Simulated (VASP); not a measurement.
A run of VASP 6.6.1:

The input POSCAR:

```
BaHfO3
1.0
    4.1770517754      0.0000000000      0.0000000000
    0.0000000000      4.1770517754      0.0000000000
    0.0000000000      0.0000000000      4.1770487585
Ba Hf O
1 1 3
Direct
    0.5000000000      0.5000000000      0.9979971537
    0.0000000000      0.0000000000      0.4979944541
    0.0000000000      0.5000000000      0.4980131360
    0.5000000000      0.0000000000      0.4980131360
    0.0000000000      0.0000000000      0.9980039101
```

INCAR.step1

```
ALGO     = Normal         # electronic algorithm
EDIFF    = 1E-5           # SCF threshold, eV
ENCUT    = 520            # plane-wave cutoff, eV
GGA      = PE             # functional
ISIF     = 2              # what is computed and relaxed
ISMEAR   = 0              # smearing method
KPAR     = 4            
LASPH    = T              # aspherical terms in the spheres
LCHARG   = F              # write CHGCAR
LREAL    = F              # projectors in reciprocal space
LWAVE    = T              # write WAVECAR
NBANDS   = 27             # bands
NELM     = 60             # most SCF steps
PREC     = Accurate       # precision mode
SIGMA    = 0.01           # smearing width, eV
```

File INCAR.step2:

```
ALGO     = Normal         # electronic algorithm
EDIFF    = 1E-6           # SCF threshold, eV
ENCUT    = 520            # plane-wave cutoff, eV
GGA      = PE             # functional
HFSCREEN = 0.2079         # screening, 1/A
ISIF     = 2              # what is computed and relaxed
ISMEAR   = 0              # smearing method
ISTART   = 1            
KPAR     = 4            
LASPH    = T              # aspherical terms in the spheres
LCHARG   = F              # write CHGCAR
LHFCALC  = T              # exact exchange
LREAL    = F              # projectors in reciprocal space
LWAVE    = F              # write WAVECAR
NBANDS   = 27             # bands
NELM     = 60             # most SCF steps
PREC     = Accurate       # precision mode
PRECFOCK = Fast         
SIGMA    = 0.01           # smearing width, eV
```

The input KPOINTS:

```
k-points
0
Gamma
  4 4 4
```

Potentials or basis: VASP PAW PBE potentials, release 64 (Ba_sv, Hf_pv, O).

Run with:

```sh
$ cat potpaw_PBE.64/Ba_sv/POTCAR potpaw_PBE.64/Hf_pv/POTCAR potpaw_PBE.64/O/POTCAR > POTCAR
$ cp INCAR.step1 INCAR
$ mpirun -np 4 vasp_std > vasp.out
$ cp INCAR.step2 INCAR
$ mpirun -np 4 vasp_std > vasp.out
```

Hardware: 4 MPI ranks on Oxide Virtual Turin-like Processor (shared host).

Task: Estimate the wall time of this run.

Result: Wall time 11 min on 4 MPI ranks on Oxide Virtual Turin-like Processor (shared host), peak memory 0.28 GiB a rank. Counts: k points 18.
